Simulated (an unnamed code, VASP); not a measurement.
## One calculation of Ti, two programs

File POSCAR:

```
Ti
1.0
   -1.6820250000      1.6820250000      1.5999750000
    1.6820250000     -1.6820250000      1.5999750000
    1.6820250000      1.6820250000     -1.5999750000
Ti
1
Direct
    0.0000000000      0.0000000000      0.0000000000
```

The input INCAR.step1:

```
ALGO = Normal ; EDIFF = 1E-4
ENCUT = 520 ; GGA = PE
ISMEAR = 0 ; LASPH = T
LCHARG = F ; LREAL = F
LWAVE = T ; NBANDS = 12
NELM = 100 ; PREC = Accurate
SIGMA = 0.15
```

INCAR.step2

```
ALGO = Normal ; EDIFF = 1E-7
ENCUT = 520 ; ISIF = 2
ISMEAR = 0 ; ISTART = 1
LASPH = T ; LCHARG = F
LMIXTAU = T ; LREAL = F
LWAVE = F ; METAGGA = R2SCAN
NBANDS = 12 ; NELM = 100
PREC = Accurate ; SIGMA = 0.15
```

The input KPOINTS:

```
k-points
0
Gamma
  20 20 20
```

Input for the unnamed code:

```yaml
crystal:
  lattice:
    - [-1.682025, 1.682025, 1.599975]
    - [1.682025, -1.682025, 1.599975]
    - [1.682025, 1.682025, -1.599975]
  atoms:
    - { symbol: Ti, position: [0.0, 0.0, 0.0] }
basis:
  ecutwfc: 500
kpoints:
  mp_grid: { grid: [20, 20, 20] }
hamiltonian:
  xc: r2scan
scf:
  occupations: { method: gaussian, width: 0.15 }
output:
  forces: true
  stress: true
  eigenvalues: true
```

Change from the starting cell: strain +0.025 along x and y, -0.025 along z, atoms carried along.

Alike in both runs: task single point; functional r2SCAN; k mesh 20 × 20 × 20; occupations gaussian, width 0.15 eV; no spin polarisation.

|  | VASP | unnamed code |
| --- | --- | --- |
| version | VASP 6.6.1 | unnamed code |
| potentials or method | VASP PAW PBE potentials, release 64 (Ti_sv) | scalar-relativistic, plane waves, PAW |
| plane-wave cutoff (eV) | 520 | 500 |
| valence electrons in the cell | 12 | 12 |

|  | VASP | unnamed code | unnamed code less VASP |
| --- | --- | --- | --- |
| gap on the k mesh at the Fermi level (eV) | none | none | - |
| pressure (GPa) | -4.7 | -5.1 | -0.38 |
| traceless stress, the component that is largest in VASP (GPa) | -1.44 | -1.44 | +0.005 |

VASP's potentials were made for PBE, not for r2SCAN. A gap of «none» marks a metal or a gap that the smearing closes.

How long it took:

|  | unnamed code | VASP |
| --- | --- | --- |
| wall time | 33 s | not given |
| run on | 1 thread | 1 core |
| processor | Intel Xeon at 2.5 GHz (Skylake/Cascade Lake) | AMD EPYC 7R43 (Zen 3) |
| launch command | `dft run input.yaml --threads 1 --pin off --max-ram 2560MiB --backend cpu --events-out ev --progress --plain --runs-dir out` | `mpirun -np 1 vasp_std > vasp.out` |

Each time is that of a single run on a shared host, so it is rough. A run may also have computed things that aren't shown. The unnamed code was a development build.
